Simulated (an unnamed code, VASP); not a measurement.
## NaF: VASP beside the unnamed code

```
Na F
1.0
     0.00000    2.25113    2.25113
     2.25113    0.00000    2.25113
     2.25113    2.25113    0.00000
Na F
1 1
Direct
  0.00000 0.00000 0.00000
  0.50000 0.50000 0.50000
```

Alike in both runs: functional LDA; k mesh 8 × 8 × 8; occupations gaussian, width 0.02 eV; no spin polarisation.

The unnamed code relaxed the structure, and its values are those at the end. VASP's run is a single point on that final structure, the one shown.

|  | VASP | unnamed code |
| --- | --- | --- |
| version | VASP 6.6.1 | unnamed code |
| potentials or method | VASP PAW LDA potentials, release 64 (Na_pv, F), cutoff 600 eV | scalar-relativistic, plane waves, PAW |
| valence electrons in the cell | 14 | 16 |

|  | VASP | unnamed code | unnamed code less VASP |
| --- | --- | --- | --- |
| gap on the k mesh at the Fermi level (eV) | 6.44 | 6.46 | +0.018 |
| least direct gap on the mesh (eV) | 6.44 | 6.46 | +0.018 |
| pressure (GPa) | -0.1 | 0.0 | +0.13 |

LDA's correlation is that of Perdew and Zunger in VASP and of Perdew and Wang (1992) in the unnamed code. VASP's potentials hold 14 valence electrons a cell and the unnamed code's 16, so a difference there can come from the potentials and not from the codes.

Cost of the runs:

|  | VASP | unnamed code |
| --- | --- | --- |
| wall time | not given | 2.8 s |
| run on | 1 core | 4 threads |
| processor | Intel Xeon 6975P-C (Granite Rapids) | Arm Neoverse V1 |
| launch command | `mpirun -np 1 vasp_std > vasp.out` | `dft run input.yaml --threads 4 --pin off --max-ram 11264MiB --backend cpu --events-out ev --progress --plain --runs-dir out` |

Each run was timed once on a host shared with other jobs, which can slow it. The unnamed code's time covers its whole relaxation, of 8 steps. The unnamed code was a development build. These times show the scale of the cost.
